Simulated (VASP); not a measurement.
# Al (a cell with a defect) in VASP: notebook

Al (a cell with a defect) is run at these levels: PBE; tasks: single point.

All numbers are computed with VASP 6.6.1; they aren't measurements. Logs are shortened: lines on timing, memory, paths and dates and some standing lists are left out, and cuts for length are marked.

### Step 1. The cell of the first run

The cell holds a defect, 31 atoms: a = 8.100 Å, b = 8.100 Å, c = 8.100 Å, α = 90.00°, β = 90.00°, γ = 90.00°.

### Step 2. Single point, PBE

INCAR reads:

```
  ALGO = Normal
  EDIFF = 1E-7
  ENCUT = 520
  GGA = PE
  ISIF = 2
  ISMEAR = 0
  LASPH = T
  LCHARG = F
  LREAL = Auto
  LWAVE = F
  NBANDS = 68
  NELM = 80
  PREC = Accurate
  SIGMA = 0.15
```

KPOINTS reads:

```
k-points
0
Gamma
  2 2 2
```

POSCAR reads:

```
Al
1.0
    8.1000000000      0.0000000000      0.0000000000
    0.0000000000      8.1000000000      0.0000000000
    0.0000000000      0.0000000000      8.1000000000
Al
31
Direct
    0.4992594082     -0.0007405918      0.0000000000
    1.0007405918      0.5007405918      0.0000000000
    0.7500000000     -0.0007405918      0.2507405918
    0.0007405918     -0.0007405918      0.0000000000
    0.2500000000      0.2500000000      0.0000000000
    0.4992594082      0.5007405918      0.0000000000
    0.7500000000      0.7500000000      0.0000000000
    0.2500000000     -0.0015988733      0.2515988733
    0.4992594082      0.2500000000      0.2507405918
    0.7500000000      0.5007405918      0.2507405918
    0.4984011267     -0.0015988733      0.5000000000
    0.7500000000      0.2500000000      0.5000000000
    0.7500000000     -0.0007405918      0.7492594082
    0.2500000000      0.7500000000      0.0000000000
    0.0007405918      0.2500000000      0.2507405918
    0.2500000000      0.5015988733      0.2515988733
    0.4984011267      0.7500000000      0.2515988733
    0.0015988733     -0.0015988733      0.5000000000
    0.2500000000      0.2500000000      0.5000000000
    0.4984011267      0.5015988733      0.5000000000
    0.7500000000      0.7500000000      0.5000000000
    0.2500000000     -0.0015988733      0.7484011267
    0.4992594082      0.2500000000      0.7492594082
    0.7500000000      0.5007405918      0.7492594082
    0.0015988733      0.7500000000      0.2515988733
    0.0015988733      0.5015988733      0.5000000000
    0.2500000000      0.7500000000      0.5000000000
    0.0007405918      0.2500000000      0.7492594082
    0.2500000000      0.5015988733      0.7484011267
    0.4984011267      0.7500000000      0.7484011267
    0.0015988733      0.7500000000      0.7484011267
```

Potentials or basis: VASP PAW PBE potentials, release 64 (Al).

The run is started by

```console
> cat potpaw_PBE.64/Al/POTCAR > POTCAR
> mpirun -np 1 vasp_std > vasp.out
```

OUTCAR:

```text
EDIFF = 1E-7
   ENCUT = 520
   GGA = PE
   ISIF = 2
   ISMEAR = 0
   LASPH = T
   LREAL = Auto
   NELM = 80
   PREC = Accurate

 ion  position               nearest neighbor table
   1  0.499  0.999  0.000-  14 2.86   7 2.86   5 2.86   8 2.87  17 2.87  22 2.87  30 2.87   9 2.87
                            13 2.87  23 2.87   3 2.87
   2  0.001  0.501  0.000-  14 2.86   7 2.86   5 2.86  16 2.87  25 2.87  29 2.87  31 2.87  15 2.87
                            28 2.87  10 2.87  24 2.87
   3  0.750  0.999  0.251-  21 2.86  12 2.86   7 2.86  17 2.87  18 2.87  11 2.87  25 2.87   9 2.87
                             4 2.87   1 2.87  15 2.87
   4  0.001  0.999  0.000-  14 2.86   7 2.86   5 2.86   8 2.87  22 2.87  25 2.87  31 2.87  13 2.87
                             3 2.87  28 2.87  15 2.87
   5  0.250  0.250  0.000-   1 2.86   2 2.86   4 2.86   6 2.86   9 2.86  15 2.86  23 2.86  28 2.86
                            22 2.88   8 2.88  16 2.88  29 2.88
   6  0.499  0.501  0.000-  14 2.86   7 2.86   5 2.86  16 2.87  17 2.87  29 2.87  30 2.87  23 2.87
                            24 2.87  10 2.87   9 2.87
   7  0.750  0.750  0.000-   1 2.86   2 2.86   3 2.86   4 2.86   6 2.86  10 2.86  13 2.86  24 2.86
                            17 2.88  25 2.88  30 2.88  31 2.88
   8  0.250  0.998  0.252-  11 2.85  17 2.85  18 2.85  25 2.85  27 2.85  14 2.86  19 2.86   1 2.87
                             4 2.87  15 2.87   9 2.87   5 2.88
   9  0.499  0.250  0.251-  19 2.86  12 2.86   5 2.86   8 2.87  16 2.87  11 2.87  20 2.87   6 2.87
[... 31 lines left out ...]
  25  0.002  0.750  0.252-   8 2.85  16 2.85  18 2.85  26 2.85  27 2.85  14 2.86  21 2.86   2 2.87
                            10 2.87   3 2.87   4 2.87   7 2.88
  26  0.002  0.502  0.500-  16 2.85  25 2.85  27 2.85  29 2.85  31 2.85  19 2.86  21 2.86  10 2.87
                            28 2.87  24 2.87  15 2.87  12 2.88
  27  0.250  0.750  0.500-   8 2.85  11 2.85  16 2.85  17 2.85  18 2.85  20 2.85  22 2.85  25 2.85
                            26 2.85  29 2.85  30 2.85  31 2.85
  28  0.001  0.250  0.749-  19 2.86  12 2.86   5 2.86  18 2.87  22 2.87  26 2.87  29 2.87  13 2.87
                            24 2.87   2 2.87   4 2.87
  29  0.250  0.502  0.748-  20 2.85  26 2.85  27 2.85  30 2.85  31 2.85  19 2.86  14 2.86   2 2.87
                            28 2.87  23 2.87   6 2.87   5 2.88
  30  0.498  0.750  0.748-  11 2.85  20 2.85  22 2.85  27 2.85  29 2.85  21 2.86  14 2.86   6 2.87
                            24 2.87   1 2.87  13 2.87   7 2.88
  31  0.002  0.750  0.748-  18 2.85  22 2.85  26 2.85  27 2.85  29 2.85  14 2.86  21 2.86  24 2.87
                             4 2.87  13 2.87   2 2.87   7 2.88

  LATTYP: Found a simple cubic cell.
 ALAT       =     8.1000000000

  Lattice vectors:

 A1 = (   8.1000000000,   0.0000000000,   0.0000000000)
 A2 = (   0.0000000000,   8.1000000000,   0.0000000000)
 A3 = (   0.0000000000,   0.0000000000,   8.1000000000)

Analysis of symmetry for initial positions (statically):
=====================================================================
 Subroutine PRICEL returns:
 Original cell was already a primitive cell.

[... 176 lines left out ...]
   EFERMI_NEDOS =   21; number of points for ismear=-14 and -15
   IALGO  =     38    algorithm
   IMIX   =      4    mixing-type and parameters
     AMIX     =   0.40;   BMIX     =  1.00
     AMIX_MAG =   1.60;   BMIX_MAG =  1.00
  volume/ion in A,a.u.               =      17.14       115.69
  Fermi-wavevector in a.u.,A,eV,Ry     =   0.915695  1.730412 11.408446  0.838497
  Thomas-Fermi vector in A             =   2.040466
   LORBIT       =      0    0 simple, 1 ext, 2 COOP (PROOUT), +10 PAW based schemes
   GGA     = PE    functional components
   LHFCALC =     F    Hartree Fock is set to
   AEXX    =    0.0000 exact exchange contribution
   IVDW    =     0    specifies the selected vdW correction
   LEPSILON=     F    determine dielectric tensor
   LRPA    =     F    only Hartree local field effects (RPA)
 non-spin polarized calculation
 Gauss-broadening in eV      SIGMA  =   0.15
  energy-cutoff  :      520.00
  volume of cell :      531.44
 maximum number of plane-waves:     14400
   NGX = 31   NGY = 31   NGZ = 31

 number of electron      93.0000000 magnetization

 Free energy of the ion-electron system (eV)
  ---------------------------------------------------
  ext. energy  EPLUGINS =         0.00000000
  ---------------------------------------------------
  free energy    TOTEN  =      -114.83314622 eV

  energy without entropy =     -114.52224150  energy(sigma->0) =     -114.67769386

 E-fermi :   7.2718     XC(G=0): -10.0254

 val. band max:        7.2709298006   @ k =   0.5000   0.0000   0.0000
 cond. band min:       7.2891214411   @ k =   0.5000   0.0000   0.0000
 fundamental gap:      0.0181916405
 Fermi energy:         7.2717993504

 k-point     1 :       0.0000    0.0000    0.0000
  band No.  band energies     occupation
      1      -3.3849      2.00000
      2      -1.2384      2.00000
      3      -1.2384      2.00000
      4      -1.1832      2.00000
      5      -1.1832      2.00000
      6      -1.1832      2.00000
[... 233 lines left out ...]
     57      11.0024      0.00000
     58      11.0729      0.00000
 [bands above 58 left out]

------------------------ aborting loop because EDIFF is reached ----------------------------------------

  FORCE on cell =-STRESS in cart. coord.  units (eV):
  Direction    XX          YY          ZZ          XY          YZ          ZX
  --------------------------------------------------------------------------------------
  -------------------------------------------------------------------------------------
  Total       -2.0882275     -2.0882275     -2.0882275     -0.0000000     -0.0000000      0.0000000
  in kB       -6.2955452     -6.2955452     -6.2955452     -0.0000000     -0.0000000      0.0000000
  external PRESSURE =      -6.2955452 kB  Pullay stress =       0.0000000 kB

 VOLUME and BASIS-vectors are now :
 -----------------------------------------------------------------------------
  energy-cutoff  :      520.00
  volume of cell :      531.44
      direct lattice vectors                 reciprocal lattice vectors
     8.100000000  0.000000000  0.000000000     0.123456790  0.000000000  0.000000000
     0.000000000  8.100000000  0.000000000     0.000000000  0.123456790  0.000000000
     0.000000000  0.000000000  8.100000000     0.000000000  0.000000000  0.123456790

 POSITION                                       TOTAL-FORCE (eV/Angst)
 -----------------------------------------------------------------------------------
      4.04400      8.09400      0.00000        -0.009619     -0.009619     -0.000000
      0.00600      4.05600      0.00000         0.009619      0.009619     -0.000000
      6.07500      8.09400      2.03100         0.000000     -0.009619      0.009619
      0.00600      8.09400      0.00000         0.009619     -0.009619     -0.000000
      2.02500      2.02500      0.00000         0.000000      0.000000     -0.000000
      4.04400      4.05600      0.00000        -0.009619      0.009619     -0.000000
[... 23 lines left out ...]
      4.03705      6.07500      6.06205        -0.011366      0.000000     -0.011366
      0.01295      6.07500      6.06205         0.011366      0.000000     -0.011366
 -----------------------------------------------------------------------------------
    total drift:                               -0.000000      0.000000     -0.000000

  FREE ENERGIE OF THE ION-ELECTRON SYSTEM (eV)
  ---------------------------------------------------
  free  energy   TOTEN  =      -114.8331462195 eV

  energy  without entropy=     -114.5222414984  energy(sigma->0) =     -114.67769386
```

Wall time 4.6 min (1 thread of Oxide Virtual Turin-like, shared host); peak memory 0.45 GiB.

Results:

- Free energy: -114.8331 eV
- Pressure: -0.6 GPa
- Largest force: 0.016 eV/Å
- Band gap on the k mesh: zero (an odd number of electrons rules out a gap without spin polarisation)

Forces in eV/Å, atoms in the order of the input:
```
Al  -0.010 -0.010  0.000
Al   0.010  0.010  0.000
Al   0.000 -0.010  0.010
Al   0.010 -0.010  0.000
Al   0.000  0.000  0.000
Al  -0.010  0.010  0.000
Al   0.000  0.000  0.000
Al   0.000 -0.011  0.011
Al  -0.010  0.000  0.010
Al   0.000  0.010  0.010
Al  -0.011 -0.011  0.000
Al   0.000  0.000  0.000
Al   0.000 -0.010 -0.010
Al   0.000  0.000  0.000
Al   0.010  0.000  0.010
Al   0.000  0.011  0.011
Al  -0.011  0.000  0.011
Al   0.011 -0.011  0.000
Al   0.000  0.000  0.000
Al  -0.011  0.011  0.000
Al   0.000  0.000  0.000
Al   0.000 -0.011 -0.011
Al  -0.010  0.000 -0.010
Al   0.000  0.010 -0.010
Al   0.011  0.000  0.011
Al   0.011  0.011  0.000
Al   0.000  0.000  0.000
Al   0.010  0.000 -0.010
Al   0.000  0.011 -0.011
Al  -0.011  0.000 -0.011
Al   0.011  0.000 -0.011
```

Caveat: the k points lie up to 0.39 Å⁻¹ apart, too coarse for converged energies and pressures of a metal.

### Step 3. Single point, PBE

INCAR reads:

```
SYSTEM = Al
PREC = Accurate
ENCUT = 520
EDIFF = 1E-6
ISMEAR = 0
SIGMA = 0.15
LREAL = Auto
LASPH = .True.
NELM = 80
ALGO = Normal
ISIF = 2
LWAVE = .False.
LCHARG = .False.
GGA = PE
NBANDS = 68
```

KPOINTS reads:

```
Automatic mesh
0
Gamma
  2 2 2
  0 0 0
```

POSCAR reads:

```
Al
1.0
    8.1000000000      0.0000000000      0.0000000000
    0.0000000000      8.1000000000      0.0000000000
    0.0000000000      0.0000000000      8.1000000000
Al
31
Direct
    0.4992593827     -0.0007406173      0.0000000000
    1.0007406173      0.5007406173      0.0000000000
    0.7500000000     -0.0007406173      0.2507406173
    0.0007406173     -0.0007406173      0.0000000000
    0.2500000000      0.2500000000      0.0000000000
    0.4992593827      0.5007406173      0.0000000000
    0.7500000000      0.7500000000      0.0000000000
    0.2500000000     -0.0015988889      0.2515988889
    0.4992593827      0.2500000000      0.2507406173
    0.7500000000      0.5007406173      0.2507406173
    0.4984011111     -0.0015988889      0.5000000000
    0.7500000000      0.2500000000      0.5000000000
    0.7500000000     -0.0007406173      0.7492593827
    0.2500000000      0.7500000000      0.0000000000
    0.0007406173      0.2500000000      0.2507406173
    0.2500000000      0.5015988889      0.2515988889
    0.4984011111      0.7500000000      0.2515988889
    0.0015988889     -0.0015988889      0.5000000000
    0.2500000000      0.2500000000      0.5000000000
    0.4984011111      0.5015988889      0.5000000000
    0.7500000000      0.7500000000      0.5000000000
    0.2500000000     -0.0015988889      0.7484011111
    0.4992593827      0.2500000000      0.7492593827
    0.7500000000      0.5007406173      0.7492593827
    0.0015988889      0.7500000000      0.2515988889
    0.0015988889      0.5015988889      0.5000000000
    0.2500000000      0.7500000000      0.5000000000
    0.0007406173      0.2500000000      0.7492593827
    0.2500000000      0.5015988889      0.7484011111
    0.4984011111      0.7500000000      0.7484011111
    0.0015988889      0.7500000000      0.7484011111
```

Potentials or basis: VASP PAW PBE potentials, release 64 (Al).

The run is started by

```console
> cat potpaw_PBE.64/Al/POTCAR > POTCAR
> mpirun -np 1 vasp_std > vasp.out
```

It took 3.6 min on 1 thread of Oxide Virtual Turin-like, shared host; peak memory 0.44 GiB.

Results (log left out):

```yaml
Free_energy: -114.8331 eV
Pressure: -0.6 GPa
Largest_force: 0.016 eV/Å
Band_gap_on_the_k_mesh: zero (an odd number of electrons rules out a gap without spin polarisation)
```

Forces in eV/Å, atoms in the order of the input:
```
Al  -0.010 -0.010  0.000
Al   0.010  0.010  0.000
Al   0.000 -0.010  0.010
Al   0.010 -0.010  0.000
Al   0.000  0.000  0.000
Al  -0.010  0.010  0.000
Al   0.000  0.000  0.000
Al   0.000 -0.011  0.011
Al  -0.010  0.000  0.010
Al   0.000  0.010  0.010
Al  -0.011 -0.011  0.000
Al   0.000  0.000  0.000
Al   0.000 -0.010 -0.010
Al   0.000  0.000  0.000
Al   0.010  0.000  0.010
Al   0.000  0.011  0.011
Al  -0.011  0.000  0.011
Al   0.011 -0.011  0.000
Al   0.000  0.000  0.000
Al  -0.011  0.011  0.000
Al   0.000  0.000  0.000
Al   0.000 -0.011 -0.011
Al  -0.010  0.000 -0.010
Al   0.000  0.010 -0.010
Al   0.011  0.000  0.011
Al   0.011  0.011  0.000
Al   0.000  0.000  0.000
Al   0.010  0.000 -0.010
Al   0.000  0.011 -0.011
Al  -0.011  0.000 -0.011
Al   0.011  0.000 -0.011
```

Levels at points of the mesh, in eV from the Fermi level:
```tsv
k point	band 44	band 45	band 46	band 47	band 48	band 49
(0.00, 0.00, 0.00)	-0.07	-0.07	0.53	0.66	0.66	0.66
(0.50, 0.00, 0.00)	-0.09	-0.02	0.00	0.02	0.03	0.03
(0.50, 0.50, 0.00)	-0.75	-0.07	-0.06	-0.06	0.68	1.22
(0.50, 0.50, 0.50)	-0.38	-0.37	-0.37	-0.37	-0.36	-0.36
```

Caveat: the k points lie up to 0.39 Å⁻¹ apart, too coarse for converged energies and pressures of a metal.

### Step 4. Single point, PBE

INCAR reads:

```
  PREC = Accurate
  ENCUT = 520
  EDIFF = 1E-6
  ISMEAR = 0
  SIGMA = 0.15
  LREAL = Auto
  LASPH = T
  NELM = 80
  ALGO = Normal
  ISIF = 2
  LWAVE = F
  LCHARG = T
  GGA = PE
  LELF = T
  LVHAR = T
  NBANDS = 68
```

KPOINTS reads:

```
Automatic mesh
0
Gamma
  2 2 2
```

POSCAR reads:

```
Al
1.0
    8.1000000000      0.0000000000      0.0000000000
    0.0000000000      8.1000000000      0.0000000000
    0.0000000000      0.0000000000      8.1000000000
Al
31
Direct
    0.5002851732      0.0005930383     -0.0008070767
    0.7489737081      0.2493492035     -0.0005839431
    0.7484537177      0.0005798917      0.2514006607
    0.0000772677      0.0004407555     -0.0004522916
    0.2512546921      0.2493477072     -0.0004729282
    0.5000422676      0.5003682759     -0.0005770297
    0.7489376409      0.7517460595     -0.0005965816
    0.2520320388      0.0006549654      0.2512513751
    0.5001855029      0.2487619737      0.2513480777
    0.7489365264      0.5006199726      0.2504247981
    0.5000589875      0.0004158535      0.4993743506
    0.7483460370      0.2486376298      0.4994282391
    0.7483523189      0.0004801553      0.7475676572
    0.2512828916      0.7517631555     -0.0006188271
    0.0003565268      0.2495582629      0.2504281875
    0.2512564707      0.5005582005      0.2503860536
    0.5000737629      0.7523723728      0.2511827380
    0.0001864821      0.0005769501      0.4994454354
    0.2519901501      0.2486600525      0.4993949444
    0.5001927050      0.5006798795      0.4992883494
    0.7482354258      0.7523580251      0.4993010428
    0.2520763166      0.0005238450      0.7477848453
    0.5001619483      0.2487762956      0.7475542720
    0.7489440349      0.5006412476      0.7484033997
    0.0000960567      0.7516862332      0.2505168237
    0.0001912811      0.5005463991      0.4994539935
    0.2519995629      0.7524257520      0.4992232095
    0.0001716191      0.2492429483      0.7484625702
    0.2513122076      0.5006564211      0.7482779088
    0.4999819529      0.7523496699      0.7475970170
    0.0001610260      0.7516882076      0.7482773285
```

The run is started by

```console
> cat potpaw_PBE.64/Al/POTCAR > POTCAR
> mpirun -np 1 vasp_std > vasp.out
```

Wall time 6.8 min (1 thread of Oxide Virtual Turin-like, shared host); peak memory 0.51 GiB.

Results (log left out):

| Property | Result |
| --- | --- |
| Free energy | -114.8341 eV |
| Pressure | -0.6 GPa |
| Largest force | 0.013 eV/Å |
| Band gap on the k mesh | zero (an odd number of electrons rules out a gap without spin polarisation) |

Forces on the atoms (eV/Å):
```
Al  -0.001  0.002  0.004
Al   0.001  0.000  0.000
Al  -0.010  0.001  0.004
Al   0.001  0.003 -0.003
Al   0.004  0.000 -0.004
Al   0.001  0.005 -0.004
Al  -0.001 -0.003 -0.001
Al   0.005 -0.003  0.005
Al   0.001 -0.011  0.007
Al   0.001 -0.001  0.002
Al   0.002  0.006 -0.002
Al  -0.005 -0.003 -0.001
Al  -0.007 -0.001 -0.004
Al  -0.001 -0.003  0.002
Al  -0.005 -0.003  0.004
Al   0.001  0.002  0.003
Al   0.001  0.007  0.003
Al   0.002  0.003 -0.004
Al   0.006 -0.004  0.003
Al  -0.001 -0.001 -0.001
Al  -0.003  0.005  0.003
Al   0.003  0.001 -0.008
Al  -0.002 -0.007 -0.004
Al   0.002 -0.001 -0.001
Al   0.003  0.000  0.001
Al  -0.001  0.001 -0.003
Al   0.002  0.003  0.003
Al   0.001  0.004 -0.003
Al  -0.003 -0.004  0.001
Al   0.004  0.005 -0.005
Al   0.000 -0.002  0.002
```

Levels at points of the mesh, in eV from the Fermi level:
```csv
k point,band 44,band 45,band 46,band 47,band 48,band 49
"(0.00, 0.00, 0.00)",-0.07,-0.07,0.52,0.66,0.66,0.66
"(0.50, 0.00, 0.00)",-0.09,-0.02,-0.01,0.02,0.03,0.03
"(0.00, 0.50, 0.00)",-0.09,-0.02,-0.01,0.02,0.03,0.03
"(0.00, 0.00, 0.50)",-0.09,-0.02,-0.01,0.02,0.03,0.03
"(0.50, 0.50, 0.00)",-0.75,-0.08,-0.06,-0.06,0.68,1.22
"(0.00, 0.50, 0.50)",-0.75,-0.08,-0.06,-0.06,0.68,1.22
"(0.50, 0.00, 0.50)",-0.75,-0.08,-0.06,-0.06,0.68,1.22
"(0.50, 0.50, 0.50)",-0.37,-0.37,-0.37,-0.37,-0.36,-0.36
```

Caveat: the k points lie up to 0.39 Å⁻¹ apart, too coarse for converged energies and pressures of a metal.

(Continued in part 2 of 2.)

The gap in the log of VASP goes by the Fermi energy; the results here count the filled bands.